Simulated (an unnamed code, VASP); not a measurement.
**ScHO2 in VASP and in the unnamed code**

```xyz
4
Lattice="1.6166 0.9333 4.5309 -1.6166 0.9333 4.5309 0.0000 -1.8667 4.5309" Properties=species:S:1:pos:R:3 pbc="T T T"
Sc    0.0000    0.0000    0.0000
H    -0.2121   -0.2121    6.7964
O     0.0000    0.0000    8.0157
O     0.0000    0.0000    5.5771
```

Alike in both runs: task single point; functional PBEsol; k mesh 9 × 9 × 9; occupations gaussian, width 0.05 eV; no spin polarisation.

|  | VASP | unnamed code |
| --- | --- | --- |
| version | VASP 6.6.1 | unnamed code |
| potentials or method | VASP PAW PBE potentials, release 64 (Sc_sv, H, O) | scalar-relativistic, plane waves, PAW |
| plane-wave cutoff (eV) | 520 | 420 |
| valence electrons in the cell | 24 | 24 |

The unnamed code gave:

| Quantity | Value |
| --- | --- |
| gap on the k mesh at the Fermi level (eV) | 3.86 |
| least direct gap on the mesh (eV) | 4.31 |
| pressure (GPa) | -6.8 |
| traceless stress, the component that is largest in VASP (GPa) | -1.28 |
| rms of the force components (eV/Å) | 0.571 |

What did VASP give for the same quantities?

gap on the k mesh at the Fermi level (eV): 3.84; least direct gap on the mesh (eV): 4.29; pressure (GPa): -6.1; traceless stress, the component that is largest in VASP (GPa): -1.29; rms of the force components (eV/Å): 0.570.

VASP's potentials were made for PBE, not for PBEsol. Atom by atom the forces differ by 0.022 eV/Å (rms over components).
